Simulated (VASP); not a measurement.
# Mg in VASP: further runs, part 3 of 3

VASP 6.6.1.

### 5 Electric field gradients, LDA (equal xx and yy strain of +3 %)

Input file INCAR:

```
SYSTEM = Mg
  PREC = Accurate
  ENCUT = 520
  EDIFF = 1E-8
  ISMEAR = -1
  SIGMA = 0.03
  LREAL = .False.
  LASPH = .True.
  NELM = 120
  ALGO = Normal
  ISIF = 2
  LWAVE = .False.
  LCHARG = .False.
  GGA = CA
  LEFG = .True.
  NBANDS = 7
  GGA_COMPAT = .False.
```

Input file KPOINTS:

```
Automatic mesh
0
Gamma
  16 16 16
  0 0 0
```

Input file POSCAR:

```
Mg
1.0
    0.0000000000      2.3115836800      2.2442560000
    2.3115836800      0.0000000000      2.2442560000
    2.3115836800      2.3115836800      0.0000000000
Mg
1
Direct
    0.0000000000      0.0000000000      0.0000000000
```

Potentials or basis: VASP PAW LDA potentials, release 64 (Mg).

On the command line:

```
> cat potpaw_LDA.64/Mg/POTCAR > POTCAR
> mpirun -np 1 vasp_std > vasp.out
```

OUTCAR:

```text
SYSTEM = Mg
   PREC = Accurate
   ENCUT = 520
   EDIFF = 1E-8
   ISMEAR = -1
   LREAL = .False.
   LASPH = .True.
   NELM = 120
   ISIF = 2
   GGA = CA

 ion  position               nearest neighbor table
   1  0.000  0.000  0.000-

  LATTYP: Found a body centered tetragonal cell.
 ALAT       =     3.2690729908
 C/A-ratio  =     1.3730228761

  Lattice vectors:

 A1 = (   0.0000000000,  -2.3115836800,  -2.2442560000)
 A2 = (   0.0000000000,   2.3115836800,  -2.2442560000)
 A3 = (   2.3115836800,   0.0000000000,   2.2442560000)

Analysis of symmetry for initial positions (statically):
=====================================================================
 Subroutine PRICEL returns:
 Original cell was already a primitive cell.

 Routine SETGRP: Setting up the symmetry group for a
 body centered tetragonal supercell.

 Subroutine GETGRP returns: Found 16 space group operations
 (whereof 16 operations were pure point group operations)
 out of a pool of 16 trial point group operations.

The static configuration has the point symmetry D_4h.

Analysis of symmetry for dynamics (positions and initial velocities):
=====================================================================
 Subroutine PRICEL returns:
 Original cell was already a primitive cell.

 Routine SETGRP: Setting up the symmetry group for a
 body centered tetragonal supercell.

 Subroutine GETGRP returns: Found 16 space group operations
 (whereof 16 operations were pure point group operations)
 out of a pool of 16 trial point group operations.

The dynamic configuration has the point symmetry D_4h.

[... 151 lines left out ...]
  band No.  band energies     occupation
      1      -4.4867      2.00000
      2      14.2175      0.00000
      3      14.2175      0.00000
      4      14.4287      0.00000
      5      15.7973      0.00000
      6      15.8676      0.00000
      7      15.8676      0.00000
[... 221 lines left out ...]
 k-point    24 :      -0.0625    0.0625    0.0000
  band No.  band energies     occupation
      1      -4.2667      2.00000
      2      12.0289      0.00000
      3      12.8584      0.00000
      4      14.4312      0.00000
      5      16.0246      0.00000
      6      16.3411      0.00000
      7      16.9843      0.00000

 [... further k-points ...]

------------------------ aborting loop because EDIFF is reached ----------------------------------------

  FORCE on cell =-STRESS in cart. coord.  units (eV):
  Direction    XX          YY          ZZ          XY          YZ          ZX
  --------------------------------------------------------------------------------------
  -------------------------------------------------------------------------------------
  Total       -0.5061300     -0.5061300     -0.5185621      0.0000000     -0.0000000      0.0000000
  in kB      -33.8104572    -33.8104572    -34.6409414      0.0000000     -0.0000000      0.0000000
  external PRESSURE =     -34.0872853 kB  Pullay stress =       0.0000000 kB

 VOLUME and BASIS-vectors are now :
 -----------------------------------------------------------------------------
  energy-cutoff  :      520.00
  volume of cell :       23.98
      direct lattice vectors                 reciprocal lattice vectors
     0.000000000  2.311583680  2.244256000    -0.216301925  0.216301925  0.222790983
     2.311583680  0.000000000  2.244256000     0.216301925 -0.216301925  0.222790983
     2.311583680  2.311583680  0.000000000     0.216301925  0.216301925 -0.222790983

 POSITION                                       TOTAL-FORCE (eV/Angst)
 -----------------------------------------------------------------------------------
      0.00000      0.00000      0.00000        -0.000000     -0.000000      0.000000
 -----------------------------------------------------------------------------------
    total drift:                                0.000000     -0.000000      0.000000

  FREE ENERGIE OF THE ION-ELECTRON SYSTEM (eV)
  ---------------------------------------------------
  free  energy   TOTEN  =        -1.7682349770 eV

  energy  without entropy=       -1.7670762440  energy(sigma->0) =       -1.76765561

 Electric field gradients (V/A^2)
---------------------------------------------------------------------
 ion       V_xx      V_yy      V_zz      V_xy      V_xz      V_yz
---------------------------------------------------------------------
   1      -0.447    -0.447     0.893    -0.000    -0.000    -0.000
---------------------------------------------------------------------

 Electric field gradients after diagonalization (V/A^2)
 (convention: |V_zz| > |V_xx| > |V_yy|)
----------------------------------------------------------------------
 ion       V_xx      V_yy      V_zz     asymmetry (V_yy - V_xx)/ V_zz
----------------------------------------------------------------------
   1      -0.447    -0.447     0.893       0.000
----------------------------------------------------------------------

           NMR quadrupolar parameters

 Cq : quadrupolar parameter    Cq=e*Q*V_zz/h
 eta: asymmetry parameters     (V_yy - V_xx)/ V_zz
 Q  : nuclear electric quadrupole moment in mb (millibarn)
----------------------------------------------------------------------
 ion       Cq(MHz)       eta       Q (mb)
----------------------------------------------------------------------
   1       0.002       0.000       1.000
----------------------------------------------------------------------
```

stdout:

```text
POSCAR found type information on POSCAR Mg
 POSCAR found :  1 types and       1 ions
 scaLAPACK will be used
 LDA part: xc-table for (Slater(with rela. corr.)+CA(PZ))
 , standard interpolation
 POSCAR, INCAR and KPOINTS ok, starting setup
 FFT: planning ... GRIDC
 FFT: planning ... GRID_SOFT
 FFT: planning ... GRID
 WAVECAR not read
 entering main loop
ion   1
```

Wall time 26 s (1 thread of Intel Xeon 8481C, shared host); peak memory 0.17 GiB.

Results:

* Free energy: -1.7682 eV
* Pressure: -3.4 GPa
* Band gap on the k mesh: zero (bands 1 and 2 overlap by 2.70 eV)
* Largest electric field gradient by atom: Mg +0.9 V/Å²

Stress tensor (GPa, compression positive):
```
-3.38  0.00  0.00
 0.00 -3.38  0.00
 0.00  0.00 -3.46
```

Electric field gradients, principal values (V/Å²):
| atom | least | middle | greatest (by size) |
| --- | --- | --- | --- |
| 1 Mg | -0.447 | -0.447 | 0.893 |

Caveat: the cell differs from its parent crystal (equal xx and yy strain of +3 %); the cell stands under tension; without QUAD_EFG the Cq values of the log hold for a quadrupole moment of 1 mb, not for the nuclei.

### 6 Overview

| cell | gap on the mesh (eV) | pressure (GPa) |
| --- | --- | --- |
| a = 3.158, b = 3.158, c = 3.142 Å, angles 60.2, 60.2, 59.7°, 1 atom | none | -1.0 |
| a = 3.222, b = 3.222, c = 3.174 Å, angles 60.5, 60.5, 59.0°, 1 atom | none | -2.6 |
| a = 3.158 Å, angles 60.7°, 1 atom | none | -1.7 |
| a = 3.222, b = 3.222, c = 3.269 Å, angles 59.5, 59.5, 61.0°, 1 atom | none | -3.4 |

Alike in all rows: task electric field gradients; level LDA; potentials or basis VASP PAW LDA potentials, release 64 (Mg); no spin polarisation; k mesh 16 × 16 × 16; cutoff (eV) 520; smearing fermi-dirac 0.03 eV.

Caveats: the cell stands under tension (at least some runs).

Absolute energies hang on the potentials; compare differences alone.
